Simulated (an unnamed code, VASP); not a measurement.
BN in VASP and in the unnamed code

POSCAR

```
BN
1.0
    0.0000000000      1.8130010000      1.8401960150
    1.8130010000      0.0000000000      1.8401960150
    1.8130010000      1.8130010000      0.0000000000
B N
1 1
Direct
    0.0000000000      0.0000000000      0.0000000000
    0.7500000000      0.7500000000      0.7500000000
```

Contents of INCAR.step1:

```
PREC     = Accurate       # precision mode
ENCUT    = 1460           # plane-wave cutoff, eV
ISMEAR   = 0              # smearing method
SIGMA    = 0.05           # smearing width, eV
LREAL    = False          # projectors in reciprocal space
LASPH    = True           # aspherical terms in the spheres
NELM     = 120            # most SCF steps
NBANDS   = 11             # bands
GGA      = PE             # functional
ALGO     = Normal         # electronic algorithm
EDIFF    = 1E-5           # SCF threshold, eV
LWAVE    = True           # write WAVECAR
LCHARG   = False          # write CHGCAR
GGA_COMPAT= False
```

Contents of INCAR.step2:

```
PREC     = Accurate       # precision mode
ENCUT    = 1460           # plane-wave cutoff, eV
EDIFF    = 1E-6           # SCF threshold, eV
ISMEAR   = 0              # smearing method
SIGMA    = 0.05           # smearing width, eV
LREAL    = False          # projectors in reciprocal space
LASPH    = True           # aspherical terms in the spheres
NELM     = 120            # most SCF steps
ALGO     = Normal         # electronic algorithm
ISIF     = 2              # what is computed and relaxed
LWAVE    = False          # write WAVECAR
LCHARG   = True           # write CHGCAR
METAGGA  = R2SCAN         # meta-GGA
LMIXTAU  = True         
LELF     = True           # ELF
LVHAR    = True         
NBANDS   = 11             # bands
ISTART   = 1            
GGA_COMPAT= False
```

Contents of KPOINTS:

```
regular mesh
0
Gamma
  12 12 12
```

Input for the unnamed code:

```yaml
crystal:
  lattice:
    - [0.0, 1.813001, 1.840196015]
    - [1.813001, 0.0, 1.840196015]
    - [1.813001, 1.813001, 0.0]
  atoms:
    - { symbol: B, position: [0.0, 0.0, 0.0] }
    - { symbol: "N", position: [0.75, 0.75, 0.75] }
basis:
  ecutwfc: 500
kpoints:
  mp_grid: { grid: [12, 12, 12] }
hamiltonian:
  xc: r2scan
scf:
  occupations: { method: gaussian, width: 0.05 }
output:
  forces: true
  stress: true
  eigenvalues: true
```

Change from the starting cell: strain +0.000 along x and y, +0.015 along z, atoms carried along.

Alike in both runs: task single point; functional r2SCAN; k mesh 12 × 12 × 12; occupations gaussian, width 0.05 eV; no spin polarisation.

```csv
,VASP,unnamed code
version,VASP 6.6.1,unnamed code
potentials or method,"VASP PAW PBE potentials, release 64 (B_h, N_h)","scalar-relativistic, plane waves, PAW"
plane-wave cutoff (eV),1460,500
valence electrons in the cell,8,8
```

```tsv
	VASP	unnamed code	unnamed code less VASP
gap on the k mesh at the Fermi level (eV)	4.83	4.83	+0.005
least direct gap on the mesh (eV)	9.35	9.36	+0.015
pressure (GPa)	-11.0	-10.6	+0.42
traceless stress, the component that is largest in VASP (GPa)	-6.40	-6.39	+0.013
```

VASP's potentials were made for PBE, not for r2SCAN. With one functional, cell and mesh, what is left measures potentials, basis and numerics.

Time and hardware:

|  | VASP | unnamed code |
| --- | --- | --- |
| wall time | not given | 5.8 s |
| run on | 1 core | 1 thread |
| processor | Intel Xeon Platinum 8488C (Sapphire Rapids) | Intel Xeon at 2.5 GHz (Skylake/Cascade Lake) |
| launch command | `mpirun -np 1 vasp_std > vasp.out` | `dft run input.yaml --threads 1 --pin off --max-ram 2560MiB --backend cpu --events-out ev --progress --plain --runs-dir out` |

Each run was timed once on a host shared with other jobs, which can slow it. A run may also have computed things that aren't shown. The unnamed code was a development build. These times show the scale of the cost.
